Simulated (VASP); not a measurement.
# MoH4Cl (P4/mmm) in VASP: single point with PBE

Aim: the single point of MoH4Cl with PBE.

Everything below comes from runs of VASP 6.6.1. Logs are shortened: lines on timing, memory, paths and dates and some standing lists are left out, and cuts for length are marked.

## (1) The cell of the first run

It takes space group P4/mmm (No. 123, tetragonal). Conventional cell: a = 2.634 Å, b = 2.634 Å, c = 9.480 Å, α = 90.00°, β = 90.00°, γ = 90.00°. Within 2.7 Å of H (site symmetry 4mm) lie 9 H at 1.96 to 2.63 Å and 4 Mo at 2.11 Å. Within 2.4 Å of H (site symmetry 4mm) lie 1 Mo at 1.79 Å and 4 H at 2.03 Å. Within 2.4 Å of Mo (site symmetry 4/mmm) lie 10 H at 1.79 to 2.11 Å. Cl (site symmetry 4/mmm) has 4 Cl at 2.63 Å and 8 H at 3.49 Å within 3.5 Å.

The cell was generated, and may not be a known phase.

## (2) Single point, PBE, collinear spin

INCAR

```
SYSTEM = MoH4Cl
PREC = Accurate ; ENCUT = 500
EDIFF = 1E-6 ; ISMEAR = 0
SIGMA = 0.15 ; LREAL = .FALSE.
LASPH = .TRUE. ; NELM = 200
ALGO = Normal ; ISIF = 2
LWAVE = .FALSE. ; LCHARG = .TRUE.
ISPIN = 2 ; MAGMOM = 0 0 0 0 1 0
LORBIT = 11 ; LMAXMIX = 4
GGA = PE ; LELF = .TRUE.
LVHAR = .TRUE. ; NBANDS = 26
GGA_COMPAT = .FALSE.
```

KPOINTS

```
Automatic mesh
0
G
  4 4 2
  0 0 0
```

POSCAR

```
MoH4Cl
1.0
    2.6343363814      0.0000000000      0.0000000000
    0.0000000000      2.6343363814      0.0000000000
    0.0000000000      0.0000000000      9.4800862136
H Mo Cl
4 1 1
Direct
    0.5000000000      0.5000000000      0.1034302168
    0.0000000000      0.0000000000      0.8107980772
    0.0000000000      0.0000000000      0.1892019228
    0.5000000000      0.5000000000      0.8965697832
    0.0000000000      0.0000000000      0.0000000000
    0.5000000000      0.5000000000      0.5000000000
```

Potentials or basis: VASP PAW PBE potentials, release 64 (H, Mo_sv, Cl).

Launch:

```sh
cat potpaw_PBE.64/H/POTCAR potpaw_PBE.64/Mo_sv/POTCAR potpaw_PBE.64/Cl/POTCAR > POTCAR
mpirun -np 1 vasp_std > vasp.out
```

OUTCAR:

```text
SYSTEM = MoH4Cl
   PREC = Accurate
   ENCUT = 500
   EDIFF = 1E-6
   ISMEAR = 0
   LREAL = .FALSE.
   LASPH = .TRUE.
   NELM = 200
   ISIF = 2
   ISPIN = 2
   LORBIT = 11
   GGA = PE

 ion  position               nearest neighbor table
   1  0.500  0.500  0.103-   5 2.11   5 2.11   5 2.11   5 2.11
   2  0.000  0.000  0.811-   5 1.79
   3  0.000  0.000  0.189-   5 1.79
   4  0.500  0.500  0.897-   5 2.11   5 2.11   5 2.11   5 2.11
   5  0.000  0.000  0.000-   2 1.79   3 1.79   1 2.11   4 2.11   1 2.11   4 2.11   1 2.11   4 2.11
                             1 2.11   4 2.11
   6  0.500  0.500  0.500-

  LATTYP: Found a simple tetragonal cell.
 ALAT       =     2.6343363814
 C/A-ratio  =     3.5986619934

  Lattice vectors:

 A1 = (   2.6343363814,   0.0000000000,   0.0000000000)
 A2 = (   0.0000000000,   2.6343363814,   0.0000000000)
 A3 = (   0.0000000000,   0.0000000000,   9.4800862136)

Analysis of symmetry for initial positions (statically):
=====================================================================
 Subroutine PRICEL returns:
 Original cell was already a primitive cell.

 Routine SETGRP: Setting up the symmetry group for a
 simple tetragonal supercell.

 Subroutine GETGRP returns: Found 16 space group operations
 (whereof 16 operations were pure point group operations)
 out of a pool of 16 trial point group operations.

The static configuration has the point symmetry D_4h.

Analysis of symmetry for dynamics (positions and initial velocities):
=====================================================================
 Subroutine PRICEL returns:
 Original cell was already a primitive cell.

 Routine SETGRP: Setting up the symmetry group for a
 simple tetragonal supercell.

 Subroutine GETGRP returns: Found 16 space group operations
 (whereof 16 operations were pure point group operations)
 out of a pool of 16 trial point group operations.

The dynamic configuration has the point symmetry D_4h.

Analysis of structural, dynamic, and magnetic symmetry:
=====================================================================
 Subroutine PRICEL returns:
 Original cell was already a primitive cell.

 Routine SETGRP: Setting up the symmetry group for a
 simple tetragonal supercell.

 Subroutine GETGRP returns: Found 16 space group operations
 (whereof 16 operations were pure point group operations)
 out of a pool of 16 trial point group operations.

[... 127 lines left out ...]
 Gauss-broadening in eV      SIGMA  =   0.15
  energy-cutoff  :      500.00
  volume of cell :       65.79
 maximum number of plane-waves:      1720
 NGX is ok and might be reduce to    20
   NGX =  9   NGY =  9   NGZ = 35

 number of electron      25.0000000 magnetization       0.1803430

 Free energy of the ion-electron system (eV)
  ---------------------------------------------------
  ext. energy  EPLUGINS =         0.00000000
  ---------------------------------------------------
  free energy    TOTEN  =       -22.91857869 eV

  energy without entropy =      -22.88682827  energy(sigma->0) =      -22.90270348

 E-fermi :   2.6355     XC(G=0):  -9.2485

 val. band max:        2.5748132980   @ k =   0.5000   0.2500   0.0000
 cond. band min:       2.7662063742   @ k =   0.2500   0.2500   0.5000
 fundamental gap:      0.1913930762
 Fermi energy:         2.6355497519

 spin component 1

 k-point     1 :       0.0000    0.0000    0.0000
  band No.  band energies     occupation
      1     -58.3149      1.00000
      2     -32.3208      1.00000
      3     -31.7804      1.00000
      4     -31.7804      1.00000
      5     -14.2916      1.00000
      6      -6.6188      1.00000
[... 313 lines left out ...]
     23      14.7791      0.00000
     24      14.7791      0.00000
 Fermi energy:         2.6355497519

 spin component 2

 k-point     1 :       0.0000    0.0000    0.0000
  band No.  band energies     occupation
      1     -58.3187      1.00000
      2     -32.3207      1.00000
      3     -31.7855      1.00000
      4     -31.7855      1.00000
      5     -14.2876      1.00000
      6      -6.5756      1.00000
[... 313 lines left out ...]
     23      14.8974      0.00000
     24      14.8974      0.00000
 [bands above 24 left out]

------------------------ aborting loop because EDIFF is reached ----------------------------------------

  FORCE on cell =-STRESS in cart. coord.  units (eV):
  Direction    XX          YY          ZZ          XY          YZ          ZX
  --------------------------------------------------------------------------------------
  -------------------------------------------------------------------------------------
  Total       -0.0049470     -0.0049470      0.2553678      0.0000000      0.0000000     -0.0000000
  in kB       -0.1204751     -0.1204751      6.2190200      0.0000000      0.0000000     -0.0000000
  external PRESSURE =       1.9926899 kB  Pullay stress =       0.0000000 kB

 VOLUME and BASIS-vectors are now :
 -----------------------------------------------------------------------------
  energy-cutoff  :      500.00
  volume of cell :       65.79
      direct lattice vectors                 reciprocal lattice vectors
     2.634336381  0.000000000  0.000000000     0.379602243  0.000000000  0.000000000
     0.000000000  2.634336381  0.000000000     0.000000000  0.379602243  0.000000000
     0.000000000  0.000000000  9.480086214     0.000000000  0.000000000  0.105484273

 POSITION                                       TOTAL-FORCE (eV/Angst)
 -----------------------------------------------------------------------------------
      1.31717      1.31717      0.98053         0.000000      0.000000     -0.007455
      0.00000      0.00000      7.68644         0.000000      0.000000     -0.054674
      0.00000      0.00000      1.79365        -0.000000     -0.000000      0.054674
      1.31717      1.31717      8.49956         0.000000     -0.000000      0.007455
      0.00000      0.00000      0.00000        -0.000000      0.000000      0.000000
      1.31717      1.31717      4.74004        -0.000000      0.000000      0.000000
 -----------------------------------------------------------------------------------
    total drift:                                0.000000      0.000000      0.000000

  FREE ENERGIE OF THE ION-ELECTRON SYSTEM (eV)
  ---------------------------------------------------
  free  energy   TOTEN  =       -22.9185786866 eV

  energy  without entropy=      -22.8868282713  energy(sigma->0) =      -22.90270348

 total charge

# of ion       s       p       d       tot
------------------------------------------
    1        0.466   0.020   0.000   0.486
    2        0.474   0.010   0.000   0.485
    3        0.474   0.010   0.000   0.485
    4        0.466   0.020   0.000   0.486
    5        2.327   6.220   4.047  12.594
    6        1.651   3.254   0.000   4.905
--------------------------------------------------
tot          5.860   9.535   4.047  19.441

 magnetization (x)

# of ion       s       p       d       tot
------------------------------------------
    1        0.003  -0.000   0.000   0.003
    2        0.043  -0.000   0.000   0.043
    3        0.043  -0.000   0.000   0.043
    4        0.003  -0.000   0.000   0.003
    5       -0.003   0.004  -0.008  -0.007
    6        0.000   0.004   0.000   0.004
--------------------------------------------------
tot          0.090   0.007  -0.008   0.089
```

OSZICAR:

```text
N       E                     dE             d eps       ncg     rms          rms(c)
DAV:   1     0.156127688195E+03    0.15613E+03   -0.11982E+04  1272   0.856E+02
DAV:   2    -0.184979429008E+02   -0.17463E+03   -0.16842E+03  1530   0.243E+02
DAV:   3    -0.242615159554E+02   -0.57636E+01   -0.57179E+01  1512   0.407E+01
[... 15 lines left out ...]
DAV:  19    -0.229185566126E+02   -0.53222E-05   -0.77115E-06  1366   0.109E-02    0.882E-03
DAV:  20    -0.229185652666E+02   -0.86540E-05   -0.13719E-05  1344   0.168E-02    0.682E-03
DAV:  21    -0.229185737332E+02   -0.84666E-05   -0.26465E-05  1338   0.240E-02    0.467E-03
DAV:  22    -0.229185780277E+02   -0.42945E-05   -0.48990E-05  1340   0.321E-02    0.287E-03
DAV:  23    -0.229185786866E+02   -0.65887E-06   -0.20194E-06  1220   0.717E-03
   1 F= -.22918579E+02 E0= -.22902703E+02  d E =-.317504E-01  mag=     0.1806
```

Run time: 55 s. Hardware: 1 thread of Intel Xeon (Emerald Rapids), shared host; peak memory 0.2 GiB.

Results:

| Item | Value |
| --- | --- |
| Free energy | -22.9186 eV |
| Pressure | 0.2 GPa |
| Largest force | 0.055 eV/Å |
| Net moment | 0.18 μB per cell |
| Site moments | H +0.00, +0.04 (each value once); Mo -0.01; Cl +0.00 μB |
| Valence electrons inside the program's atomic spheres | H 0.49, 0.48 (each value once); Mo 12.59; Cl 4.91 |

Forces in eV/Å, atoms in the order of the input:
```
H    0.000  0.000 -0.007
H    0.000  0.000 -0.055
H    0.000  0.000  0.055
H    0.000  0.000  0.007
Mo   0.000  0.000  0.000
Cl   0.000  0.000  0.000
```

Stress tensor (GPa, compression positive):
```
-0.01  0.00  0.00
 0.00 -0.01  0.00
 0.00  0.00  0.62
```

Caveat: the k points lie up to 0.60 Å⁻¹ apart; this functional lacks dispersion, which binds layers or chains, so the pressure and a relaxed spacing across them are unreliable.
